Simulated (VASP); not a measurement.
Input of a VASP 6.6.1 run:

INCAR

```
SYSTEM = SnTe
PREC = Accurate
ENCUT = 520
EDIFF = 1E-6
ISMEAR = 0
SIGMA = 0.03
LREAL = .FALSE.
LASPH = .TRUE.
NELM = 100
ALGO = Normal
ISIF = 2
LWAVE = .FALSE.
LCHARG = .FALSE.
GGA = PE
NBANDS = 17
```

File KPOINTS:

```
Automatic mesh
0
G
  10 10 10
  0 0 0
```

POSCAR

```
SnTe
1.0
    0.0000000000      3.2863243794      3.2863243794
    3.2863243794      0.0000000000      3.2863243794
    3.2863243794      3.2863243794      0.0000000000
Sn Te
1 1
Direct
    0.0000000000      0.0000000000      0.0000000000
    0.5000000000      0.5000000000      0.5000000000
```

Potentials or basis: VASP PAW PBE potentials, release 64 (Sn_d, Te).

Command:

```bash
$ cat potpaw_PBE.64/Sn_d/POTCAR potpaw_PBE.64/Te/POTCAR > POTCAR
$ mpirun -np 1 vasp_std > vasp.out
```

Problem. Estimate the band gap on the k mesh.

Solution. 0.24 eV.

Problem. Predict the pressure.

Solution. -2.6 GPa.

Caveat: semilocal functionals underestimate gaps, and a narrow one can read as zero; spin-orbit coupling is left out, which moves the levels of the heavy elements. A k mesh can miss the band edges.

The PBE single point behind this (2 atoms in its input) took 22 s (wall time) on one MPI rank of Intel Xeon 6975P-C (Granite Rapids). The host was shared, so the time is rough.
